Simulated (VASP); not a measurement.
# MgSi4N2 in VASP: notebook

The runs below take MgSi4N2 through single point, with PBE.

Everything below comes from runs of VASP 6.6.1. Logs are shortened: lines on timing, memory, paths and dates and some standing lists are left out, and cuts for length are marked.

## 1. The cell of the first run

The typed cell holds 7 atoms: a = 4.978 Å, b = 4.971 Å, c = 6.023 Å, α = 52.79°, β = 52.69°, γ = 74.51°.

The cell was generated, and may not be a known phase.

## 2. Single point, PBE

File INCAR:

```
SYSTEM = MgSi4N2
PREC     = Accurate       ! precision mode
ENCUT    = 600            ! plane-wave cutoff, eV
EDIFF    = 1E-6           ! SCF threshold, eV
ISMEAR   = 0              ! smearing method
SIGMA    = 0.2            ! smearing width, eV
LREAL    = .False.        ! projectors in reciprocal space
LASPH    = .True.         ! aspherical terms in the spheres
NELM     = 120            ! most SCF steps
ALGO     = Normal         ! electronic algorithm
ISIF     = 2              ! what is computed and relaxed
LWAVE    = .False.        ! write WAVECAR
LCHARG   = .False.        ! write CHGCAR
GGA      = PE             ! functional
NBANDS   = 23             ! bands
GGA_COMPAT= .False.
```

File KPOINTS:

```
regular mesh
0
Gamma
  4 4 4
  0 0 0
```

File POSCAR:

```
MgSi4N2
1.0
    0.0000000000      4.2630375442      2.5704218935
    4.2550416656      0.0000000000      2.5704218935
    4.2550416656      4.2630375442      0.0000000000
Mg Si N
1 4 2
Direct
    0.3077944189      0.3077944189      0.6922055811
    0.8079409954      0.8076903251      0.9188987898
    0.8076903251      0.8079409954      0.4654698897
    0.0811012102      0.5345301103      0.1920590046
    0.5345301103      0.0811012102      0.1923096749
    0.5578160350      0.5578160350      0.9421839650
    0.0578160350      0.0578160350      0.4421839650
```

Potentials or basis: VASP PAW PBE potentials, release 64 (Mg, Si, N).

The run is started by

```sh
$ cat potpaw_PBE.64/Mg/POTCAR potpaw_PBE.64/Si/POTCAR potpaw_PBE.64/N/POTCAR > POTCAR
$ mpirun -np 1 vasp_std > vasp.out
```

OUTCAR:

```text
SYSTEM = MgSi4N2
   PREC = Accurate
   ENCUT = 600
   EDIFF = 1E-6
   ISMEAR = 0
   LREAL = .False.
   LASPH = .True.
   NELM = 120
   ISIF = 2
   GGA = PE

 ion  position               nearest neighbor table
   1  0.308  0.308  0.692-   2 3.05   4 3.05   3 3.05   5 3.05   2 3.05   4 3.05   3 3.05   5 3.05
                             2 3.30   3 3.30   4 3.30   5 3.30   5 3.31   3 3.31   4 3.31   2 3.31
   2  0.808  0.808  0.919-   6 1.88   7 1.88   5 2.33   4 2.33   3 2.73   1 3.05   1 3.05   1 3.30
                             1 3.31
   3  0.808  0.808  0.465-   6 1.88   7 1.88   4 2.33   5 2.33   2 2.73   1 3.05   1 3.05   1 3.30
                             1 3.31
   4  0.081  0.535  0.192-   7 1.88   6 1.88   3 2.33   2 2.33   5 2.73   1 3.05   1 3.05   1 3.30
                             1 3.31
   5  0.535  0.081  0.192-   7 1.88   6 1.88   2 2.33   3 2.33   4 2.73   1 3.05   1 3.05   1 3.30
                             1 3.31
   6  0.558  0.558  0.942-   2 1.88   3 1.88   4 1.88   5 1.88
   7  0.058  0.058  0.442-   5 1.88   4 1.88   2 1.88   3 1.88

  LATTYP: Found a face centered orthorhombic cell.
 ALAT       =     5.1408437870
 B/A-ratio  =     1.6553864859
 C/A-ratio  =     1.6584972121

  Lattice vectors:

 A1 = (   4.2550416656,   4.2630375442,   0.0000000000)
 A2 = (   0.0000000000,   4.2630375442,   2.5704218935)
 A3 = (   4.2550416656,   0.0000000000,   2.5704218935)

Analysis of symmetry for initial positions (statically):
=====================================================================
 Subroutine PRICEL returns:
 Original cell was already a primitive cell.

 Routine SETGRP: Setting up the symmetry group for a
 face centered orthorhombic supercell.

 Subroutine GETGRP returns: Found  4 space group operations
 (whereof  4 operations were pure point group operations)
 out of a pool of  8 trial point group operations.

The static configuration has the point symmetry C_2v.

Analysis of symmetry for dynamics (positions and initial velocities):
=====================================================================
 Subroutine PRICEL returns:
 Original cell was already a primitive cell.

 Routine SETGRP: Setting up the symmetry group for a
 face centered orthorhombic supercell.

 Subroutine GETGRP returns: Found  4 space group operations
 (whereof  4 operations were pure point group operations)
 out of a pool of  8 trial point group operations.

The dynamic configuration has the point symmetry C_2v.

 Subroutine INISYM returns: Found  4 space group operations
 (whereof  4 operations are pure point group operations),
 and found     1 'primitive' translations

----------------------------------------------------------------------------------------

                                     Primitive cell

  volume of cell :      93.2518

  direct lattice vectors                    reciprocal lattice vectors
     0.000000000  4.263037544  2.570421893    -0.117507663  0.117287262  0.194520597
     4.255041666  0.000000000  2.570421893     0.117507663 -0.117287262  0.194520597
     4.255041666  4.263037544  0.000000000     0.117507663  0.117287262 -0.194520597

  length of vectors
     4.978007414  4.971161664  6.023194226     0.255739350  0.255739350  0.255739350

  position of ions in fractional coordinates (direct lattice)
     0.307794419  0.307794419  0.692205581
     0.807940995  0.807690325  0.918898790
     0.807690325  0.807940995  0.465469890
     0.081101210  0.534530110  0.192059005
     0.534530110  0.081101210  0.192309675
     0.557816035  0.557816035  0.942183965
     0.057816035  0.057816035  0.442183965

  ion indices of the primitive-cell ions
   primitive index   ion index
                 1           1
                 2           2
                 3           3
                 4           4
                 5           5
                 6           6
                 7           7

----------------------------------------------------------------------------------------

 KPOINTS: regular mesh

Automatic generation of k-mesh.
 Grid dimensions read from file:
 generate k-points for:    4    4    4

 Generating k-lattice:

  Cartesian coordinates                     Fractional coordinates (reciprocal lattice)
    -0.029376916  0.029321815  0.048630149     0.250000000  0.000000000  0.000000000
     0.029376916 -0.029321815  0.048630149     0.000000000  0.250000000  0.000000000
     0.029376916  0.029321815 -0.048630149     0.000000000  0.000000000  0.250000000

  Length of vectors
     0.063934837  0.063934837  0.063934837

  Shift w.r.t. Gamma in fractional coordinates (k-lattice)
     0.000000000  0.000000000  0.000000000

 Subroutine IBZKPT returns following result:
 ===========================================

 Found     18 irreducible k-points:

 Following reciprocal coordinates:
            Coordinates               Weight
  0.000000  0.000000  0.000000      1.000000
  0.250000  0.000000 -0.000000      8.000000
  0.500000  0.000000 -0.000000      4.000000
  0.250000  0.250000  0.000000      2.000000
  0.500000  0.250000 -0.000000      8.000000
 -0.250000  0.250000  0.000000      4.000000
[... 10 lines left out ...]
 -0.250000  0.250000  0.500000      2.000000
  0.000000  0.500000  0.500000      1.000000
   k-points           NKPTS =     18   k-points in BZ     NKDIM =     18   number of bands    NBANDS=     23
   number of dos      NEDOS =    301   number of ions     NIONS =      7
   total plane-waves  NPLWV =  76800
   dimension x,y,z NGX =    40 NGY =   40 NGZ =   48
   dimension x,y,z NGXF=    80 NGYF=   80 NGZF=   96
   ions per type =               1   4   2
   NGX,Y,Z   is equivalent  to a cutoff of  13.36, 13.38, 13.25 a.u.
   NGXF,Y,Z  is equivalent  to a cutoff of  26.72, 26.75, 26.50 a.u.
 SYSTEM =  MgSi4N2
   PREC   = accura    normal or accurate (medium, high low for compatibility)
   ISTART =      0    job   : 0-new  1-cont  2-samecut
   ICHARG =      2    charge: 1-file 2-atom 10-const
   ISPIN  =      1    spin polarized calculation?
   LNONCOLLINEAR =      F non collinear calculations
   LSORBIT =      F    spin-orbit coupling
   LASPH  =      T    aspherical Exc in radial PAW
   ENCUT  =  600.0 eV  44.10 Ry    6.64 a.u.   9.94  9.93 12.03*2*pi/ulx,y,z
   NELM   =    120;   NELMIN=  2; NELMDL= -5     # of ELM steps
   EDIFF  = 0.1E-05   stopping-criterion for ELM
   LREAL  =      F    real-space projection
   EDIFFG = 0.1E-04   stopping-criterion for IOM
   NSW    =      0    number of steps for IOM
   IBRION =     -1    ionic relax: 0-MD 1-quasi-New 2-CG
   NFREE  =      0    steps in history (QN), initial steepest desc. (CG)
   ISIF   =      2    stress and relaxation
   ISYM   =      2    0-nonsym 1-usesym 2-fastsym
   POTIM  = 0.5000    time-step for ionic-motion
   TEBEG  =    0.0;   TEEND  =   0.0 temperature during run
   PSTRESS=    0.0 pullay stress
   NELECT =      28.0000    total number of electrons
   NUPDOWN=      -1.0000    fix difference up-down
   EMIN   =  10.00;   EMAX   =-10.00  energy-range for DOS
   EFERMI =   0.00;   METHOD = LEGACY
   ISMEAR =     0;   SIGMA  =   0.20  broadening in eV -4-tet -1-fermi 0-gaus
   EFERMI_NEDOS =   21; number of points for ismear=-14 and -15
   IALGO  =     38    algorithm
   IMIX   =      4    mixing-type and parameters
     AMIX     =   0.40;   BMIX     =  1.00
     AMIX_MAG =   1.60;   BMIX_MAG =  1.00
  volume/ion in A,a.u.               =      13.32        89.90
  Fermi-wavevector in a.u.,A,eV,Ry     =   1.096247  2.071606 16.350900  1.201757
  Thomas-Fermi vector in A             =   2.232585
   LORBIT       =      0    0 simple, 1 ext, 2 COOP (PROOUT), +10 PAW based schemes
   GGA     = PE    functional components
   LHFCALC =     F    Hartree Fock is set to
   AEXX    =    0.0000 exact exchange contribution
   IVDW    =     0    specifies the selected vdW correction
   LEPSILON=     F    determine dielectric tensor
   LRPA    =     F    only Hartree local field effects (RPA)
 non-spin polarized calculation
 Gauss-broadening in eV      SIGMA  =   0.20
  energy-cutoff  :      600.00
  volume of cell :       93.25
 maximum number of plane-waves:      3134
   NGX = 19   NGY = 19   NGZ = 25

 number of electron      27.9999999 magnetization

 Free energy of the ion-electron system (eV)
  ---------------------------------------------------
  ext. energy  EPLUGINS =         0.00000000
  ---------------------------------------------------
  free energy    TOTEN  =       -40.36110312 eV

  energy without entropy =      -40.34000995  energy(sigma->0) =      -40.35055654

 E-fermi :   8.7030     XC(G=0): -10.6104

 val. band max:        8.5606671114   @ k =   0.5000   0.0000   0.5000
 cond. band min:       8.7170984341   @ k =   0.2500   0.0000   0.2500
 fundamental gap:      0.1564313228
 Fermi energy:         8.7030051900

 k-point     1 :       0.0000    0.0000    0.0000
  band No.  band energies     occupation
      1     -10.8915      2.00000
      2      -8.0881      2.00000
      3      -2.8714      2.00000
      4      -2.0223      2.00000
      5      -0.6230      2.00000
      6      -0.5989      2.00000
[... 15 lines left out ...]
     22      14.8604      0.00000
     23      15.6456      0.00000

 k-point     2 :       0.2500    0.0000   -0.0000
  band No.  band energies     occupation
      1     -10.5875      2.00000
      2      -8.6897      2.00000
      3      -2.5549      2.00000
      4      -1.8693      2.00000
      5      -0.8784      2.00000
      6       0.3411      2.00000
[... 15 lines left out ...]
     22      14.2290      0.00000
     23      15.1188      0.00000
[... 388 lines left out ...]
     22      13.0028      0.00000
     23      14.4047      0.00000

 k-point    18 :       0.0000    0.5000    0.5000
  band No.  band energies     occupation
      1     -10.7057      2.00000
      2      -8.1528      2.00000
      3      -3.7126      2.00000
      4      -3.1942      2.00000
      5       0.0390      2.00000
      6       1.2117      2.00000
[... 15 lines left out ...]
     22      14.1884      0.00000
     23      14.4848      0.00000

------------------------ aborting loop because EDIFF is reached ----------------------------------------

  FORCE on cell =-STRESS in cart. coord.  units (eV):
  Direction    XX          YY          ZZ          XY          YZ          ZX
  --------------------------------------------------------------------------------------
  -------------------------------------------------------------------------------------
  Total        0.3311147      0.1270836     -0.3046603      0.0000000      0.0000000      0.0000000
  in kB        5.6889440      2.1834473     -5.2344262      0.0000000      0.0000000      0.0000000
  external PRESSURE =       0.8793217 kB  Pullay stress =       0.0000000 kB

 VOLUME and BASIS-vectors are now :
 -----------------------------------------------------------------------------
  energy-cutoff  :      600.00
  volume of cell :       93.25
      direct lattice vectors                 reciprocal lattice vectors
     0.000000000  4.263037544  2.570421893    -0.117507663  0.117287262  0.194520597
     4.255041666  0.000000000  2.570421893     0.117507663 -0.117287262  0.194520597
     4.255041666  4.263037544  0.000000000     0.117507663  0.117287262 -0.194520597

 POSITION                                       TOTAL-FORCE (eV/Angst)
 -----------------------------------------------------------------------------------
      4.25504      4.26304      1.58232        -0.000000     -0.000000      0.000437
      7.34671      7.36158      4.15285         0.038930      0.040211     -0.000096
      5.41842      5.42753      4.15285        -0.038930     -0.040211     -0.000096
      3.09167      1.16449      1.58243         0.038930     -0.040211     -0.000096
      1.16337      3.09855      1.58243        -0.038930      0.040211     -0.000096
      6.38256      6.39456      2.86765        -0.000000     -0.000000     -0.000027
      2.12752      2.13152      0.29722        -0.000000     -0.000000     -0.000027
 -----------------------------------------------------------------------------------
    total drift:                                0.000004      0.000004      0.000053

  FREE ENERGIE OF THE ION-ELECTRON SYSTEM (eV)
  ---------------------------------------------------
  free  energy   TOTEN  =       -40.3611031200 eV

  energy  without entropy=      -40.3400099535  energy(sigma->0) =      -40.35055654
```

Wall time 39 s (1 thread of Intel Xeon 8481C, shared host); peak memory 0.28 GiB.

What came out:

```yaml
Free_energy: -40.3611 eV
Pressure: 0.1 GPa
Largest_force: 0.056 eV/Å
Band_gap_on_the_k_mesh: zero (bands 14 and 15 overlap by 1.97 eV)
```

Forces on the atoms (eV/Å):
```
Mg   0.000  0.000  0.000
Si   0.039  0.040  0.000
Si  -0.039 -0.040  0.000
Si   0.039 -0.040  0.000
Si  -0.039  0.040  0.000
N    0.000  0.000  0.000
N    0.000  0.000  0.000
```

Stress tensor (GPa, compression positive):
```
 0.57  0.00  0.00
 0.00  0.22  0.00
 0.00  0.00 -0.52
```

Caveat: the k points lie up to 0.40 Å⁻¹ apart, too coarse for converged energies and pressures of a metal.

## 3. Single point, PBE

This run uses another cell than the first one, of 15.90 Å³/atom.

File INCAR:

```
PREC = Accurate
ENCUT = 600
EDIFF = 1E-6
ISMEAR = 0
SIGMA = 0.2
LREAL = F
LASPH = T
NELM = 120
ALGO = Normal
ISIF = 2
LWAVE = F
LCHARG = T
GGA = PE
LELF = T
LVHAR = T
NBANDS = 23
GGA_COMPAT = F
```

File KPOINTS:

```
regular mesh
0
Gamma
  4 4 4
```

File POSCAR:

```
MgSi4N2
1.0
   -2.8074040222      2.8074040222      3.5307111218
    2.8074040222     -2.8074040222      3.5307111218
    2.8074040222      2.8074040222     -3.5307111218
Mg Si N
1 4 2
Direct
    0.0000000000      0.0000000000      0.0000000000
    0.5000000000      0.5000000000      0.5000000000
    0.0000000000      0.0000000000      0.5000000000
    0.5000000000      0.0000000000      0.0000000000
    0.0000000000      0.5000000000      0.0000000000
    0.2895479205      0.2895479205      0.0000000000
    0.7104520795      0.7104520795      0.0000000000
```

Potentials or basis: VASP PAW PBE potentials, release 64 (Mg, Si, N).

The run is started by

```sh
$ cat potpaw_PBE.64/Mg/POTCAR potpaw_PBE.64/Si/POTCAR potpaw_PBE.64/N/POTCAR > POTCAR
$ mpirun -np 1 vasp_std > vasp.out
```

Wall time 45 s (1 thread of Intel Xeon 8481C, shared host); peak memory 0.27 GiB.

It converged, with:

* Free energy: -34.0042 eV
* Pressure: 0.3 GPa
* Largest force: 0.064 eV/Å
* Band gap on the k mesh: zero (bands 14 and 15 overlap by 2.12 eV)

Forces in eV/Å, atoms in the order of the input:
```
Mg   0.000  0.000  0.000
Si   0.000  0.000  0.000
Si   0.000  0.000  0.000
Si   0.000  0.000  0.000
Si   0.000  0.000  0.000
N    0.000  0.000  0.064
N    0.000  0.000 -0.064
```

Stress tensor (GPa, compression positive):
```
0.11 0.00 0.00
0.00 0.11 0.00
0.00 0.00 0.53
```

Levels at points of the mesh, in eV from the Fermi level:
| k point | band 11 | band 12 | band 13 | band 14 | band 15 | band 16 | band 17 | band 18 |
| --- | --- | --- | --- | --- | --- | --- | --- | --- |
| (0.00, 0.00, 0.00) | -3.76 | -2.38 | -2.38 | 1.31 | 1.31 | 2.10 | 2.19 | 2.48 |
| (0.50, 0.00, 0.00) | -1.79 | -1.42 | -1.35 | -1.15 | -0.02 | 0.10 | 0.79 | 1.10 |
| (0.50, 0.50, 0.00) | -3.04 | -1.32 | -0.41 | -0.20 | 0.10 | 0.60 | 1.47 | 1.62 |
| (0.50, 0.50, 0.50) | -2.65 | -0.59 | -0.20 | -0.20 | 0.73 | 1.73 | 1.73 | 3.41 |

The gap in the log of VASP goes by the Fermi energy; the results here count the filled bands.